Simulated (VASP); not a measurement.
# W16S31 (a cell with a defect) in VASP: notebook, part 2 of 2

VASP 6.6.1.

## 3. Single point, PBE, collinear spin

INCAR

```
SYSTEM = W16S31
PREC = Accurate
ENCUT = 520
EDIFF = 1E-6
ISMEAR = 0
SIGMA = 0.05
LREAL = Auto
LASPH = .True.
NELM = 150
ALGO = Normal
ISIF = 2
LWAVE = .False.
LCHARG = .False.
ISPIN = 2
MAGMOM = 0 0 0 0.5 0 0.5 0 0 0 0 0 0 0 0 0.5 0 0.5 0.5 0 0.5 0 0 0 0 0 0.5 0 0.5 0 0 0 0.5 0 0 0 0 0 0 0 0 0 0 0 0 0 0 0
LORBIT = 11
LMAXMIX = 4
GGA = PE
NBANDS = 238
LUSENCCL = .False.
```

KPOINTS

```
regular mesh
0
Gamma
  2 1 1
  0 0 0
```

POSCAR

```
W16S31
1.0
   -3.1580000000     -5.4698160000     -0.0000010000
    9.4740000000     -5.4698160000      0.0000000000
    0.0000000000      1.8232720000     12.3266670000
W S
16 31
Direct
    0.0007795076      0.0004777921      0.0013642632
    0.5008880843      0.0004850229      0.0019656681
    0.2507723701      0.2505209080      0.0019321116
    0.3682555971      0.1221232955      0.5031130377
    0.7510697567      0.2505441780      0.0019964179
    0.8837617013      0.1221376602      0.5030938101
    0.5009695697      0.5006722165      0.0021828344
    0.6243711054      0.3730011317      0.4964207768
    0.0009080923      0.5006366430      0.0021795276
    0.1248071528      0.3716944793      0.4982294334
    0.7509624412      0.7507565601      0.0021745714
    0.8748249514      0.6254690451      0.4971427531
    0.2508566805      0.7507323524      0.0021676665
    0.3741577467      0.6255011969      0.4971248055
    0.1260975240      0.8822599041      0.5034868679
    0.6257212679      0.8781196747      0.5022429304
    0.5937708797      0.0314017454      0.3750280457
    0.3376721498      0.2731220015      0.3713279191
    0.4688648817      0.1566573936      0.8742686423
    0.8480180187      0.2731409586      0.3712936771
    0.9687980784      0.1568055611      0.8739849415
    0.5922501786      0.5311223790      0.3689983037
    0.7187821861      0.4067931285      0.8743143745
    0.0925413243      0.5294377947      0.3701482874
    0.2188491484      0.4067749077      0.8742882035
    0.8475159018      0.7896761656      0.3740409886
    0.9687360154      0.6566145120      0.8743728058
    0.3395127225      0.7896907693      0.3739863119
    0.4688319575      0.6566370268      0.8743856697
    0.2190695188      0.9064490925      0.8740109454
    0.7184140965      0.9064163963      0.8739895466
    0.1587697607      0.0537921476      0.6338187979
    0.6579810684      0.0563614637      0.6299153455
    0.4092378133      0.3011219893      0.6263403251
    0.5330614914      0.1778908393      0.1296877273
    0.9049003608      0.3011348475      0.6263444620
    0.0330967784      0.1772197555      0.1296222236
    0.6563891721      0.5512988648      0.6240043347
    0.7830604916      0.4277405326      0.1298351327
    0.1564217124      0.5517096678      0.6239368105
    0.2830852431      0.4277361388      0.1298030509
    0.9105302389      0.8017021862      0.6279961742
    0.0330823397      0.6781674074      0.1300320257
    0.4043790391      0.8016971871      0.6279512547
    0.5330370742      0.6782039475      0.1300036966
    0.2822576586      0.9285877781      0.1298612114
    0.7837669909      0.9285608933      0.1298949524
```

Potentials or basis: VASP PAW PBE potentials, release 64 (W_sv, S).

Command:

```console
$ cat potpaw_PBE.64/W_sv/POTCAR potpaw_PBE.64/S/POTCAR > POTCAR
$ mpirun -np 1 vasp_std > vasp.out
```

Wall time 4.7 min (1 × NVIDIA H100 80GB with 1 thread of Intel Xeon Platinum 8481C at 2.70GHz (Sapphire Rapids), shared host); peak memory 1.9 GiB.

It converged, with:

```yaml
Free_energy: -370.4040 eV
Pressure: 2.5 GPa
Largest_force: 0.017 eV/Å
Band_gap_on_the_k_mesh: 0.64 eV
Net_moment: 0.00 μB per cell
Valence_electrons_inside_the_program's_atomic_spheres: W 12.04, 12.03, 11.97, 12.00, 12.01 (each value once); S 3.72, 3.73, 3.71 (each value once)
```

Forces on the atoms (eV/Å):
```
W    0.002  0.000  0.001
W    0.001  0.000 -0.001
W    0.000  0.001 -0.003
W   -0.004 -0.001  0.006
W    0.001  0.001 -0.002
W   -0.002 -0.001  0.003
W    0.002  0.000 -0.001
W   -0.002  0.004  0.003
W    0.002 -0.001 -0.001
W    0.008 -0.001  0.003
W    0.002  0.000  0.003
W   -0.001  0.000 -0.003
W    0.002  0.000  0.003
W   -0.002  0.002 -0.004
W    0.006 -0.004 -0.009
W    0.008 -0.006 -0.013
S   -0.007  0.001 -0.009
S   -0.006 -0.004  0.001
S    0.003 -0.001 -0.003
S   -0.005  0.002  0.005
S    0.003 -0.001 -0.002
S    0.000 -0.003 -0.004
S    0.000  0.000 -0.003
S    0.001  0.000 -0.002
S    0.000  0.000 -0.003
S   -0.006  0.015 -0.007
S   -0.002  0.001 -0.002
S   -0.013 -0.003 -0.005
S   -0.002  0.001 -0.002
S    0.003  0.000  0.000
S    0.000 -0.001  0.002
S    0.000  0.002  0.011
S    0.008 -0.003  0.001
S    0.005 -0.001  0.001
S   -0.001  0.000  0.003
S    0.002 -0.004 -0.003
S   -0.003  0.000  0.001
S    0.002  0.000  0.008
S   -0.001  0.001  0.001
S   -0.001  0.003  0.004
S   -0.001  0.000  0.002
S    0.002  0.003  0.002
S   -0.001  0.000  0.004
S    0.000 -0.003 -0.003
S    0.001 -0.001  0.005
S   -0.003  0.002  0.006
S   -0.004  0.001  0.006
```

Stress tensor (GPa, compression positive):
```
 2.41 -0.36  0.04
-0.36  1.99  0.07
 0.04  0.07  3.22
```

Levels at points of the mesh, in eV from the valence-band top:
Spin up:
```
           k point  band 201  band 202  band 203  band 204  band 205  band 206  band 207  band 208  band 209  band 210
(0.00, 0.00, 0.00)     -1.19     -1.18     -1.13     -0.72      0.00      0.68      0.91      1.44      1.51      1.63
(0.50, 0.00, 0.00)     -1.12     -0.79     -0.78     -0.75     -0.75      0.64      0.83      1.24      1.27      1.33
```
Spin down:
| k point | band 201 | band 202 | band 203 | band 204 | band 205 | band 206 | band 207 | band 208 | band 209 | band 210 |
| --- | --- | --- | --- | --- | --- | --- | --- | --- | --- | --- |
| (0.00, 0.00, 0.00) | -1.19 | -1.18 | -1.13 | -0.72 | 0.00 | 0.68 | 0.91 | 1.44 | 1.51 | 1.63 |
| (0.50, 0.00, 0.00) | -1.12 | -0.79 | -0.78 | -0.75 | -0.75 | 0.64 | 0.83 | 1.24 | 1.27 | 1.33 |

Caveat: the k points lie up to 0.58 Å⁻¹ apart; spin-orbit coupling is left out, which moves the levels of the heavy elements.

## 4. Single point, PBE, collinear spin

INCAR

```
ALGO = Normal
EDIFF = 1E-7
ENCUT = 520
GGA = PE
ISIF = 2
ISMEAR = 0
ISPIN = 2
LASPH = T
LCHARG = F
LMAXMIX = 4
LORBIT = 11
LREAL = Auto
LUSENCCL = F
LWAVE = F
MAGMOM = 0 0 0 0.2 0 0.2 0 0 0 0 0 0 0 0 0.2 0 0.2 0.2 0 0.2 0 0 0 0 0 0.2 0 0.2 0 0 0 0.2 0 0 0 0 0 0 0 0 0 0 0 0 0 0 0
NBANDS = 238
NELM = 150
PREC = Accurate
SIGMA = 0.05
```

KPOINTS

```
k-points
0
Gamma
  2 1 1
```

POSCAR is that of step 3.

Potentials or basis: VASP PAW PBE potentials, release 64 (W_sv, S).

Command:

```console
$ cat potpaw_PBE.64/W_sv/POTCAR potpaw_PBE.64/S/POTCAR > POTCAR
$ mpirun -np 1 vasp_std > vasp.out
```

OUTCAR:

```text
EDIFF = 1E-7
   ENCUT = 520
   GGA = PE
   ISIF = 2
   ISMEAR = 0
   ISPIN = 2
   LASPH = T
   LORBIT = 11
   LREAL = Auto
   NELM = 150
   PREC = Accurate

 ion  position               nearest neighbor table
   1  0.001  0.000  0.001-  30 2.41  37 2.41  21 2.41  31 2.41  47 2.41  46 2.41  13 3.16  11 3.16
                             3 3.16   5 3.16   2 3.16   2 3.16
   2  0.501  0.000  0.002-  31 2.41  46 2.41  35 2.41  19 2.41  30 2.41  47 2.41  11 3.16  13 3.16
                             1 3.16   1 3.16   3 3.16   5 3.16
   3  0.251  0.251  0.002-  19 2.41  41 2.41  21 2.41  37 2.41  25 2.41  35 2.41   5 3.16   1 3.16
                             9 3.16   2 3.16   7 3.16   5 3.16
   4  0.368  0.122  0.503-  32 2.38  34 2.39  18 2.40  33 2.41  17 2.43  15 3.04   6 3.06  16 3.13
                            10 3.13   8 3.20   6 3.26
   5  0.751  0.251  0.002-  35 2.41  39 2.41  21 2.41  19 2.41  23 2.41  37 2.41   3 3.16   1 3.16
                             9 3.16   2 3.16   7 3.16   3 3.16
   6  0.884  0.122  0.503-  32 2.39  36 2.39  20 2.40  33 2.41  17 2.43  15 3.04   4 3.06  16 3.13
                            10 3.13   8 3.20   4 3.26
   7  0.501  0.501  0.002-  41 2.41  23 2.41  29 2.41  39 2.41  25 2.41  45 2.41   9 3.16   9 3.16
[... 1283 lines left out ...]
    total drift:                                0.000793      0.019922      0.030810

  FREE ENERGIE OF THE ION-ELECTRON SYSTEM (eV)
  ---------------------------------------------------
  free  energy   TOTEN  =      -370.4040140554 eV

  energy  without entropy=     -370.4040140554  energy(sigma->0) =     -370.40401406

 total charge

# of ion       s       p       d       tot
------------------------------------------
    1        2.318   6.333   3.385  12.035
    2        2.317   6.332   3.383  12.031
    3        2.317   6.332   3.383  12.032
    4        2.322   6.306   3.341  11.968
    5        2.317   6.332   3.384  12.032
    6        2.322   6.306   3.341  11.969
[... 39 lines left out ...]
   46        1.360   2.366   0.000   3.726
   47        1.360   2.367   0.000   3.726
--------------------------------------------------
tot         79.242 174.496  53.966 307.704

 magnetization (x)

# of ion       s       p       d       tot
------------------------------------------
    1       -0.000  -0.000  -0.000  -0.000
    2       -0.000  -0.000   0.000   0.000
    3       -0.000  -0.000  -0.000  -0.000
    4       -0.000  -0.000   0.000   0.000
    5       -0.000  -0.000  -0.000  -0.000
    6        0.000   0.000   0.000   0.000
[... 39 lines left out ...]
   46       -0.000   0.000   0.000   0.000
   47       -0.000   0.000   0.000   0.000
--------------------------------------------------
tot         -0.000  -0.000  -0.000  -0.000
```

Run time: 5.2 min. Hardware: 1 × NVIDIA H100 80GB with 1 thread of Intel Xeon Platinum 8481C at 2.70GHz (Sapphire Rapids), shared host; peak memory 1.9 GiB.

Results:

```yaml
Free_energy: -370.4040 eV
Pressure: 2.5 GPa
Largest_force: 0.017 eV/Å
Band_gap_on_the_k_mesh: 0.64 eV
Net_moment: 0.00 μB per cell
Valence_electrons_inside_the_program's_atomic_spheres: W 12.04, 12.03, 11.97, 12.00, 12.01 (each value once); S 3.72, 3.73, 3.71 (each value once)
```

Forces in eV/Å, atoms in the order of the input:
```
W    0.002  0.000  0.001
W    0.001  0.000 -0.001
W    0.000  0.001 -0.003
W   -0.004 -0.001  0.006
W    0.001  0.001 -0.002
W   -0.002 -0.001  0.003
W    0.002  0.000 -0.001
W   -0.002  0.004  0.003
W    0.002 -0.001 -0.001
W    0.008 -0.001  0.003
W    0.002  0.000  0.003
W   -0.001  0.000 -0.003
W    0.002  0.000  0.003
W   -0.002  0.002 -0.004
W    0.006 -0.004 -0.009
W    0.008 -0.006 -0.013
S   -0.007  0.001 -0.009
S   -0.006 -0.004  0.001
S    0.003 -0.001 -0.003
S   -0.005  0.002  0.005
S    0.003 -0.001 -0.002
S    0.000 -0.003 -0.004
S    0.000  0.000 -0.003
S    0.001  0.000 -0.002
S    0.000  0.000 -0.003
S   -0.005  0.015 -0.007
S   -0.002  0.001 -0.002
S   -0.013 -0.003 -0.005
S   -0.002  0.001 -0.002
S    0.003  0.000  0.000
S    0.000 -0.001  0.002
S    0.001  0.002  0.011
S    0.008 -0.003  0.001
S    0.005 -0.001  0.001
S   -0.001  0.000  0.003
S    0.002 -0.004 -0.003
S   -0.003  0.000  0.001
S    0.002  0.000  0.008
S   -0.001  0.001  0.001
S   -0.001  0.003  0.004
S   -0.001  0.000  0.002
S    0.002  0.003  0.002
S   -0.001  0.000  0.004
S    0.000 -0.003 -0.003
S    0.001 -0.001  0.005
S   -0.003  0.002  0.006
S   -0.004  0.001  0.006
```

Stress tensor (GPa, compression positive):
```
 2.41 -0.36  0.04
-0.36  1.99  0.07
 0.04  0.07  3.22
```

Caveat: the k points lie up to 0.58 Å⁻¹ apart; spin-orbit coupling is left out, which moves the levels of the heavy elements.

## 5. Single point, PBE, collinear spin

INCAR

```
SYSTEM = W16S31
PREC = Accurate ; ENCUT = 520
EDIFF = 1E-6 ; ISMEAR = 0
SIGMA = 0.05 ; LREAL = Auto
LASPH = .TRUE. ; NELM = 150
ALGO = Normal ; ISIF = 2
LWAVE = .FALSE. ; LCHARG = .TRUE.
ISPIN = 2 ; MAGMOM = 0 0 0 0.2 0 0.2 0 0 0 0 0 0 0 0 0.2 0 0.2 0.2 0 0.2 0 0 0 0 0 0.2 0 0.2 0 0 0 0.2 0 0 0 0 0 0 0 0 0 0 0 0 0 0 0
LORBIT = 11 ; LMAXMIX = 4
GGA = PE ; LELF = .TRUE.
LVHAR = .TRUE. ; NELECT = 408.0
NBANDS = 238 ; LUSENCCL = .FALSE.
```

KPOINTS

```
Automatic mesh
0
G
  2 1 1
  0 0 0
```

POSCAR is that of step 4.

Command:

```console
$ cat potpaw_PBE.64/W_sv/POTCAR potpaw_PBE.64/S/POTCAR > POTCAR
$ mpirun -np 1 vasp_std > vasp.out
```

It took 6.2 min on 1 × NVIDIA H100 80GB with 1 thread of Intel Xeon Platinum 8481C at 2.70GHz (Sapphire Rapids), shared host; peak memory 1.9 GiB.

The run converged. Its results:

```
Free energy                                           : -384.1086 eV
Largest force                                         : 0.245 eV/Å
Net moment                                            : 0.57 μB per cell
Site moments                                          : W +0.01, +0.03, +0.04, +0.05, +0.02, -0.00 (each value once); S +0.01, +0.00 (each value once) μB
Valence electrons inside the program's atomic spheres : W 12.00, 11.94, 11.96, 11.99, 11.98, 11.95 (each value once); S 3.71, 3.70 (each value once)
```

Forces on the atoms (eV/Å):
```
W    0.012  0.006 -0.011
W    0.004 -0.004 -0.050
W   -0.023  0.023 -0.048
W   -0.008 -0.220 -0.084
W   -0.005  0.002 -0.050
W    0.177  0.111 -0.070
W   -0.027  0.013 -0.030
W    0.054 -0.028 -0.217
W   -0.008  0.015 -0.029
W   -0.016  0.022 -0.027
W   -0.006  0.006 -0.026
W   -0.020  0.028 -0.079
W   -0.030  0.015 -0.013
W   -0.040  0.014 -0.073
W   -0.189  0.112  0.110
W   -0.013  0.008  0.042
S    0.088 -0.057  0.123
S   -0.041  0.012  0.137
S    0.007  0.007  0.060
S   -0.041  0.019  0.143
S   -0.005 -0.013  0.056
S   -0.010 -0.001  0.181
S   -0.006  0.002  0.056
S    0.023 -0.015  0.077
S    0.002 -0.006  0.058
S   -0.012 -0.020  0.038
S    0.002 -0.013  0.054
S    0.016  0.012  0.041
S    0.014 -0.002  0.046
S    0.018 -0.013  0.058
S    0.002 -0.005  0.059
S   -0.009  0.009 -0.047
S    0.018 -0.008 -0.038
S    0.013  0.051 -0.003
S    0.010 -0.003 -0.025
S   -0.037 -0.034 -0.008
S    0.041 -0.029 -0.045
S   -0.014  0.010 -0.049
S    0.009 -0.010 -0.020
S    0.016 -0.006 -0.025
S    0.021 -0.005 -0.021
S    0.003 -0.036 -0.045
S    0.002 -0.005 -0.037
S    0.036  0.015 -0.047
S    0.015 -0.002 -0.030
S   -0.032 -0.016 -0.046
S   -0.009  0.038 -0.045
```

Levels at points of the mesh, in eV from the Fermi level:
Spin up:
```
           k point  band 202  band 203  band 204  band 205  band 206  band 207
(0.00, 0.00, 0.00)     -0.45     -0.43     -0.11      0.71      1.34      1.59
(0.50, 0.00, 0.00)     -0.08     -0.08     -0.03     -0.03      1.31      1.51
```
Spin down:
```csv
k point,band 201,band 202,band 203,band 204,band 205,band 206,band 207,band 208
"(0.00, 0.00, 0.00)",-0.45,-0.44,-0.40,0.02,0.73,1.39,1.64,2.19
"(0.50, 0.00, 0.00)",-0.39,-0.06,-0.04,-0.02,-0.01,1.36,1.56,1.99
```

Caveat: the k points lie up to 0.58 Å⁻¹ apart; the cell carries a net charge on a neutralising background, which shifts energy and pressure; the cell is charged against a uniform background, so pressure and absolute levels hang on convention; spin-orbit coupling is left out, which moves the levels of the heavy elements.
